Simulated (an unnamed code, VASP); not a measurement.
## Bi2Te3: VASP beside the unnamed code

INCAR

```
  PREC = Accurate
  ENCUT = 520
  EDIFF = 1E-6
  ISMEAR = -1
  SIGMA = 0.08
  LREAL = False
  LASPH = True
  NELM = 80
  ALGO = Normal
  ISIF = 2
  LWAVE = False
  LCHARG = False
  GGA = PE
  NBANDS = 32
```

The input KPOINTS:

```
regular mesh
0
Gamma
  7 7 7
```

POSCAR

```
Bi2Te3
1.0
    2.1930005584      1.2661294627     10.2673267000
   -2.1930005584      1.2661294627     10.2673267000
    0.0000000000     -2.5322589254     10.2673267000
Bi Te
2 3
Direct
    0.4000000000      0.4000000000      0.4000000000
    0.6000000000      0.6000000000      0.6000000000
    0.0000000000      0.0000000000      0.0000000000
    0.2095000000      0.2095000000      0.2095000000
    0.7905000000      0.7905000000      0.7905000000
```

Input for the unnamed code:

```yaml
crystal:
  lattice:
    - [2.1930005584, 1.2661294627, 10.2673267]
    - [-2.1930005584, 1.2661294627, 10.2673267]
    - [0.0, -2.5322589254, 10.2673267]
  atoms:
    - { symbol: Bi, position: [0.4, 0.4, 0.4] }
    - { symbol: Bi, position: [0.6, 0.6, 0.6] }
    - { symbol: Te, position: [0.0, 0.0, 0.0] }
    - { symbol: Te, position: [0.2095, 0.2095, 0.2095] }
    - { symbol: Te, position: [0.7905, 0.7905, 0.7905] }
kpoints:
  mp_grid: { grid: [7, 7, 7] }
  band_path:
    path:
      - [0.0, 0.0, 0.0]
      - [0.5, 0.5, 0.5]
      - [0.8231953819, 0.1768046181, 0.5]
      - [0.5, -0.1768046181, 0.1768046181]
      - [0.5, 0.0, 0.0]
      - [0.0, 0.0, 0.0]
      - [0.3384023091, -0.3384023091, 0.0]
      - [0.6615976909, 0.0, 0.3384023091]
      - [0.5, 0.0, 0.5]
    npoints: 5
scf:
  occupations: { method: fermi_dirac, width: 0.08 }
hamiltonian:
  xc: pbe
  pseudopotentials: { kind: all_electron, lapw: { basis_error: 0.001 } }
output:
  forces: true
  stress: true
  eigenvalues: true
```

Change from the starting cell: zz strain of +1 %.

Alike in both runs: task single point; functional PBE; k mesh 7 × 7 × 7; occupations fermi-dirac, width 0.08 eV; no spin polarisation.

|  | VASP | unnamed code |
| --- | --- | --- |
| version | VASP 6.6.1 | unnamed code |
| potentials or method | VASP PAW PBE potentials, release 64 (Bi_d, Te), cutoff 520 eV | all-electron LAPW, scalar-relativistic |

```tsv
	VASP	unnamed code	unnamed code less VASP
pressure (GPa)	1.3	1.4	+0.03
traceless stress, the component that is largest in VASP (GPa)	-0.37	-0.37	-0.002
rms of the force components (eV/Å)	0.046	0.051	+0.0050
```

Atom by atom the forces differ by 0.005 eV/Å (rms over components). The unnamed code ran all-electron here, and VASP with PAW potentials.

Spin-orbit coupling is off throughout.

Run times:

|  | VASP | unnamed code |
| --- | --- | --- |
| wall time | not given | 95 s |
| run on | 1 core | 2 threads |
| processor | Intel Xeon 8259CL | Arm Neoverse V1 |
| launch command | `mpirun -np 1 vasp_std > vasp.out` | `dft run input.yaml --threads 2 --pin off --max-ram 6144MiB --backend cpu --events-out ev --progress --plain --runs-dir out` |

Each time is that of a single run on a shared host, so it is rough. A run may also have computed things that aren't shown. The unnamed code was a development build.
